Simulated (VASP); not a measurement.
# Al4VN5 (P-1) in VASP: single point with PBE

Aim: the single point of Al4VN5 with PBE.

Program: VASP 6.6.1. These are calculated values, not measurements. Logs are shortened: lines on timing, memory, paths and dates and some standing lists are left out, and cuts for length are marked.

### 1 The cell of the first run

The typed cell holds 20 atoms: a = 4.956 Å, b = 5.040 Å, c = 7.642 Å, α = 84.16°, β = 71.53°, γ = 70.69°.

### 2 Single point, PBE

INCAR

```
PREC = Accurate ; ENCUT = 520
EDIFF = 1E-7 ; ISMEAR = 0
SIGMA = 0.1 ; LREAL = Auto
LASPH = True ; NELM = 60
ALGO = Normal ; ISIF = 2
LWAVE = False ; LCHARG = True
GGA = PE ; LELF = True
LVHAR = True ; NBANDS = 66
ISYM = 0
```

KPOINTS

```
Automatic mesh
0
Gamma
  3 3 2
  0 0 0.5
```

POSCAR

```
Al4VN5
1.0
    2.0050931452      2.0329365670      4.0510052903
   -2.0804722388     -2.0598447314      4.1021489193
    6.1233530067     -4.1133580436      1.9952083144
N Al V
10 8 2
Direct
    0.9518331726      0.7398950624      0.5946897375
    0.8495386143      0.2590819588      0.8045674000
    0.3445316022      0.7322308403      0.8081771340
    0.7507412942      0.7492600336      0.0029764702
    0.1528607396      0.7492011174      0.1994548335
    0.0506289627      0.2497224614      0.3962773312
    0.5567768222      0.7507562877      0.3979754233
    0.4568390115      0.2667478158      0.5910830688
    0.2445960792      0.2482218423      0.0012803386
    0.6485134602      0.2497772512      0.1998031949
    0.0935344257      0.5036387792      0.8043482736
    0.9938871289      0.0001755646      1.0033215325
    0.4006839041     -0.0005127227      0.1996316495
    0.3011412854      0.5011245321      0.3976407496
    0.8074764356      0.9988096903      0.3959425137
    0.7078306913      0.4953479354      0.5949093011
    0.5002280902      0.4978574720      0.0016181953
    0.9006885239      0.4994886216      0.1996292219
    0.2107801406      1.0013511881      0.6176545628
    0.5905773707      0.9976273271      0.7816055948
```

Potentials or basis: VASP PAW PBE potentials, release 64 (N, Al, V_sv).

The run is started by

```bash
$ cat potpaw_PBE.64/N/POTCAR potpaw_PBE.64/Al/POTCAR potpaw_PBE.64/V_sv/POTCAR > POTCAR
$ mpirun -np 1 vasp_std > vasp.out
```

OUTCAR:

```text
PREC = Accurate
   ENCUT = 520
   EDIFF = 1E-7
   ISMEAR = 0
   LREAL = Auto
   LASPH = True
   NELM = 60
   ISIF = 2
   GGA = PE
   ISYM = 0

 ion  position               nearest neighbor table
   1  0.952  0.740  0.595-  16 1.99  14 2.01  20 2.04  15 2.05  11 2.06  19 2.17
   2  0.850  0.259  0.805-  11 1.99  17 2.01  19 2.04  12 2.05  16 2.06  20 2.17
   3  0.345  0.732  0.808-  11 1.96  17 1.99  19 2.00  20 2.05  12 2.07  16 2.11
   4  0.751  0.749  0.003-  12 2.02  11 2.02  18 2.02  13 2.04  17 2.05  20 2.20
   5  0.153  0.749  0.199-  15 2.02  14 2.03  13 2.03  17 2.04  12 2.04  18 2.05
   6  0.051  0.250  0.396-  15 2.02  16 2.02  18 2.02  13 2.04  14 2.05  19 2.20
   7  0.557  0.751  0.398-  15 2.03  18 2.03  16 2.04  13 2.05  14 2.06  19 2.13
   8  0.457  0.267  0.591-  16 1.96  14 1.99  20 2.00  19 2.05  15 2.07  11 2.11
   9  0.245  0.248  0.001-  12 2.03  18 2.03  11 2.04  13 2.05  17 2.06  20 2.13
  10  0.649  0.250  0.200-  12 2.02  17 2.03  13 2.03  14 2.04  15 2.04  18 2.05
  11  0.094  0.504  0.804-   3 1.96   2 1.99   4 2.02   9 2.04   1 2.06   8 2.11  19 2.83  17 2.86
                            18 2.87  17 2.87  16 2.87  20 2.88  12 2.88  19 2.89  20 2.92  12 2.93
  12  0.994  0.000  0.003-   4 2.02  10 2.02   9 2.03   5 2.04   2 2.05   3 2.07  19 2.80  15 2.85
                            13 2.85  13 2.87  17 2.87  11 2.88  18 2.89  18 2.90  20 2.90  17 2.91
  13  0.401  0.999  0.200-   5 2.03  10 2.03   6 2.04   4 2.04   7 2.05   9 2.05  12 2.85  15 2.85
                            12 2.87  15 2.87  18 2.89  18 2.89  17 2.90  14 2.90  14 2.90  17 2.90
  14  0.301  0.501  0.398-   8 1.99   1 2.01   5 2.03  10 2.04   6 2.05   7 2.06  18 2.85  16 2.86
                            16 2.87  15 2.87  17 2.87  18 2.87  13 2.90  13 2.90  15 2.91  11 2.95
  15  0.807  0.999  0.396-   6 2.02   5 2.02   7 2.03  10 2.04   1 2.05   8 2.07  20 2.80  12 2.85
                            13 2.85  13 2.87  14 2.87  16 2.88  18 2.89  18 2.90  19 2.90  14 2.91
  16  0.708  0.495  0.595-   8 1.96   1 1.99   6 2.02   7 2.04   2 2.06   3 2.11  20 2.83  14 2.86
                            18 2.87  14 2.87  11 2.87  19 2.88  15 2.88  20 2.89  19 2.92  15 2.93
  17  0.500  0.498  0.002-   3 1.99   2 2.01  10 2.03   5 2.04   4 2.05   9 2.06  18 2.85  11 2.86
                            11 2.87  12 2.87  14 2.87  18 2.87  13 2.90  13 2.90  12 2.91  16 2.95
  18  0.901  0.499  0.200-   6 2.02   4 2.02   7 2.03   9 2.03   5 2.05  10 2.05  14 2.85  17 2.85
                            16 2.87  11 2.87  17 2.87  14 2.87  12 2.89  15 2.89  13 2.89  13 2.89
  19  0.211  0.001  0.618-   3 2.00   2 2.04   8 2.05   7 2.13   1 2.17   6 2.20  20 2.57  12 2.80
                            11 2.83  16 2.88  11 2.89  15 2.90  16 2.92  14 2.96  14 3.00  15 3.01
  20  0.591  0.998  0.782-   8 2.00   1 2.04   3 2.05   9 2.13   2 2.17   4 2.20  19 2.57  15 2.80
                            16 2.83  11 2.88  16 2.89  12 2.90  11 2.92  17 2.96  17 3.00  12 3.01

IMPORTANT INFORMATION: All symmetrisations will be switched off!
NOSYMM: (Re-)initialisation of all symmetry stuff for point group C_1.

----------------------------------------------------------------------------------------

                                     Primitive cell

  volume of cell :     170.8598

  direct lattice vectors                    reciprocal lattice vectors
     2.005093145  2.032936567  4.051005290     0.074703301  0.171309393  0.123907958
    -2.080472239 -2.059844731  4.102148919    -0.121265343 -0.121767450  0.121128899
     6.123353007 -4.113358044  1.995208314     0.097646460 -0.097467039  0.000581105

  length of vectors
     4.956195463  5.039737177  7.641729036     0.224233524  0.210249388  0.137967360

  position of ions in fractional coordinates (direct lattice)
     0.951833173  0.739895062  0.594689737
     0.849538614  0.259081959  0.804567400
     0.344531602  0.732230840  0.808177134
     0.750741294  0.749260034  0.002976470
     0.152860740  0.749201117  0.199454833
     0.050628963  0.249722461  0.396277331
[... 12 lines left out ...]
     0.210780141  0.001351188  0.617654563
     0.590577371  0.997627327  0.781605595

  ion indices of the primitive-cell ions
   primitive index   ion index
                 1           1
                 2           2
                 3           3
                 4           4
                 5           5
                 6           6
[... 12 lines left out ...]
                19          19
                20          20

----------------------------------------------------------------------------------------

 KPOINTS: Automatic mesh

Automatic generation of k-mesh.
 Grid dimensions read from file:
 generate k-points for:    3    3    2

 Generating k-lattice:

  Cartesian coordinates                     Fractional coordinates (reciprocal lattice)
     0.024901100  0.057103131  0.041302653     0.333333333  0.000000000 -0.000000000
    -0.040421781 -0.040589150  0.040376300     0.000000000  0.333333333  0.000000000
     0.048823230 -0.048733520  0.000290553    -0.000000000  0.000000000  0.500000000

  Length of vectors
     0.074744508  0.070083129  0.068983680

  Shift w.r.t. Gamma in fractional coordinates (k-lattice)
     0.000000000  0.000000000  0.500000000

 Subroutine IBZKPT returns following result:
 ===========================================

 Found      9 irreducible k-points:

 Following reciprocal coordinates:
            Coordinates               Weight
  0.000000  0.000000  0.250000      2.000000
  0.333333 -0.000000  0.250000      2.000000
 -0.333333  0.000000  0.250000      2.000000
 -0.000000  0.333333  0.250000      2.000000
  0.333333  0.333333  0.250000      2.000000
 -0.333333  0.333333  0.250000      2.000000
  0.000000 -0.333333  0.250000      2.000000
  0.333333 -0.333333  0.250000      2.000000
 -0.333333 -0.333333  0.250000      2.000000
   k-points           NKPTS =      9   k-points in BZ     NKDIM =      9   number of bands    NBANDS=     66
   number of dos      NEDOS =    301   number of ions     NIONS =     20
   total plane-waves  NPLWV =  96000
   dimension x,y,z NGX =    40 NGY =   40 NGZ =   60
   dimension x,y,z NGXF=    80 NGYF=   80 NGZF=  120
   ions per type =              10   8   2
   NGX,Y,Z   is equivalent  to a cutoff of  13.42, 13.19, 13.05 a.u.
   NGXF,Y,Z  is equivalent  to a cutoff of  26.83, 26.39, 26.11 a.u.
 SYSTEM =  unknown system
   PREC   = accura    normal or accurate (medium, high low for compatibility)
   ISTART =      0    job   : 0-new  1-cont  2-samecut
   ICHARG =      2    charge: 1-file 2-atom 10-const
   ISPIN  =      1    spin polarized calculation?
   LNONCOLLINEAR =      F non collinear calculations
   LSORBIT =      F    spin-orbit coupling
   LASPH  =      T    aspherical Exc in radial PAW
   ENCUT  =  520.0 eV  38.22 Ry    6.18 a.u.   9.22  9.37 14.21*2*pi/ulx,y,z
   NELM   =     60;   NELMIN=  2; NELMDL= -5     # of ELM steps
   EDIFF  = 0.1E-06   stopping-criterion for ELM
   LREAL  =      T    real-space projection
   EDIFFG = 0.1E-05   stopping-criterion for IOM
   NSW    =      0    number of steps for IOM
   IBRION =     -1    ionic relax: 0-MD 1-quasi-New 2-CG
   NFREE  =      0    steps in history (QN), initial steepest desc. (CG)
   ISIF   =      2    stress and relaxation
   ISYM   =      0    0-nonsym 1-usesym 2-fastsym
   POTIM  = 0.5000    time-step for ionic-motion
   TEBEG  =    0.0;   TEEND  =   0.0 temperature during run
   PSTRESS=    0.0 pullay stress
   NELECT =     100.0000    total number of electrons
   NUPDOWN=      -1.0000    fix difference up-down
   EMIN   =  10.00;   EMAX   =-10.00  energy-range for DOS
   EFERMI =   0.00;   METHOD = LEGACY
   ISMEAR =     0;   SIGMA  =   0.10  broadening in eV -4-tet -1-fermi 0-gaus
   EFERMI_NEDOS =   21; number of points for ismear=-14 and -15
   IALGO  =     38    algorithm
   IMIX   =      4    mixing-type and parameters
     AMIX     =   0.40;   BMIX     =  1.00
     AMIX_MAG =   1.60;   BMIX_MAG =  1.00
  volume/ion in A,a.u.               =       8.54        57.65
  Fermi-wavevector in a.u.,A,eV,Ry     =   1.369393  2.587778 25.514166  1.875238
  Thomas-Fermi vector in A             =   2.495273
   LORBIT       =      0    0 simple, 1 ext, 2 COOP (PROOUT), +10 PAW based schemes
   GGA     = PE    functional components
   LHFCALC =     F    Hartree Fock is set to
   AEXX    =    0.0000 exact exchange contribution
   IVDW    =     0    specifies the selected vdW correction
   LEPSILON=     F    determine dielectric tensor
   LRPA    =     F    only Hartree local field effects (RPA)
 non-spin polarized calculation
 Gauss-broadening in eV      SIGMA  =   0.10
  energy-cutoff  :      520.00
  volume of cell :      170.86
 maximum number of plane-waves:      4610
 NGX is ok and might be reduce to    40
   NGX = 19   NGY = 19   NGZ = 29

 number of electron     100.0000000 magnetization

 number of electron      99.9999998 magnetization

 Free energy of the ion-electron system (eV)
  ---------------------------------------------------
  ext. energy  EPLUGINS =         0.00000000
  ---------------------------------------------------
  free energy    TOTEN  =      -153.54337429 eV

  energy without entropy =     -153.52061468  energy(sigma->0) =     -153.53199448

 E-fermi :  11.2686     XC(G=0): -12.4550

 val. band max:       11.2431276240   @ k =   0.3333   0.3333   0.2500
 cond. band min:      11.3288632981   @ k =  -0.0000   0.3333   0.2500
 fundamental gap:      0.0857356742
 Fermi energy:        11.2685843877

 k-point     1 :       0.0000    0.0000    0.2500
  band No.  band energies     occupation
      1     -53.7084      2.00000
      2     -53.6472      2.00000
      3     -27.7886      2.00000
      4     -27.7885      2.00000
      5     -27.6440      2.00000
      6     -27.5555      2.00000
[... 54 lines left out ...]
     61      16.5044      0.00000
     62      16.5440      0.00000

 k-point     2 :       0.3333   -0.0000    0.2500
  band No.  band energies     occupation
      1     -53.7008      2.00000
      2     -53.6548      2.00000
      3     -27.8232      2.00000
      4     -27.7522      2.00000
      5     -27.6416      2.00000
      6     -27.5513      2.00000
[... 453 lines left out ...]
      5     -27.6414      2.00000
      6     -27.5518      2.00000
[... 54 lines left out ...]
     61      16.4865      0.00000
     62      16.7459      0.00000
 [bands above 62 left out]

------------------------ aborting loop because EDIFF is reached ----------------------------------------

  FORCE on cell =-STRESS in cart. coord.  units (eV):
  Direction    XX          YY          ZZ          XY          YZ          ZX
  --------------------------------------------------------------------------------------
  -------------------------------------------------------------------------------------
  Total       -0.0446615     -0.0740615     -0.0237790      0.0047965     -0.0002309      0.0239297
  in kB       -0.4187977     -0.6944854     -0.2229793      0.0449777     -0.0021656      0.2243923
  external PRESSURE =      -0.4454208 kB  Pullay stress =       0.0000000 kB

 VOLUME and BASIS-vectors are now :
 -----------------------------------------------------------------------------
  energy-cutoff  :      520.00
  volume of cell :      170.86
      direct lattice vectors                 reciprocal lattice vectors
     2.005093145  2.032936567  4.051005290     0.074703301  0.171309393  0.123907958
    -2.080472239 -2.059844731  4.102148919    -0.121265343 -0.121767450  0.121128899
     6.123353007 -4.113358044  1.995208314     0.097646460 -0.097467039  0.000581105

 POSITION                                       TOTAL-FORCE (eV/Angst)
 -----------------------------------------------------------------------------------
      4.01068     -2.03522      8.07757         0.001056      0.028604     -0.023703
      6.09104     -2.11608      6.10956        -0.001581     -0.027590      0.024005
      4.11619     -4.13219      6.01190         0.032502     -0.000469     -0.032690
     -0.03528     -0.02939      6.12077         0.015375      0.001645      0.003161
     -0.03086     -2.05291      4.09053         0.001137     -0.000844      0.003334
      2.00852     -2.04149      2.02015        -0.015020     -0.000783     -0.002671
[... 12 lines left out ...]
      4.20194     -2.11491      2.09176        -0.034428      0.011091     -0.027726
      3.89467     -4.06937      8.04431         0.037505     -0.015478      0.027612
 -----------------------------------------------------------------------------------
    total drift:                                0.002903     -0.005988     -0.002019

  FREE ENERGIE OF THE ION-ELECTRON SYSTEM (eV)
  ---------------------------------------------------
  free  energy   TOTEN  =      -153.5433742881 eV

  energy  without entropy=     -153.5206146784  energy(sigma->0) =     -153.53199448
```

Wall time 2.9 min (1 thread of Intel Xeon Platinum 8559C (Emerald Rapids), shared host); peak memory 0.3 GiB.

What came out:

```yaml
Free_energy: -153.5434 eV
Pressure: 0.0 GPa
Largest_force: 0.049 eV/Å
Band_gap_on_the_k_mesh: zero (band 50 reaches 11.33 eV, above the bottom of band 51 at 11.02 eV)
```

Forces in eV/Å, atoms in the order of the input:
```
N    0.001  0.029 -0.024
N   -0.002 -0.028  0.024
N    0.033  0.000 -0.033
N    0.015  0.002  0.003
N    0.001 -0.001  0.003
N   -0.015 -0.001 -0.003
N   -0.001  0.014  0.000
N   -0.033  0.001  0.032
N    0.000 -0.014  0.000
N   -0.002  0.001 -0.003
Al  -0.002 -0.008  0.000
Al  -0.004 -0.002 -0.006
Al  -0.001 -0.001  0.000
Al   0.006 -0.006  0.000
Al   0.004  0.004  0.006
Al   0.003  0.009 -0.002
Al  -0.007  0.007  0.001
Al  -0.001 -0.001  0.000
V   -0.034  0.011 -0.028
V    0.038 -0.015  0.028
```

Caveat: the k points lie up to 0.47 Å⁻¹ apart; the run has no spin polarisation.
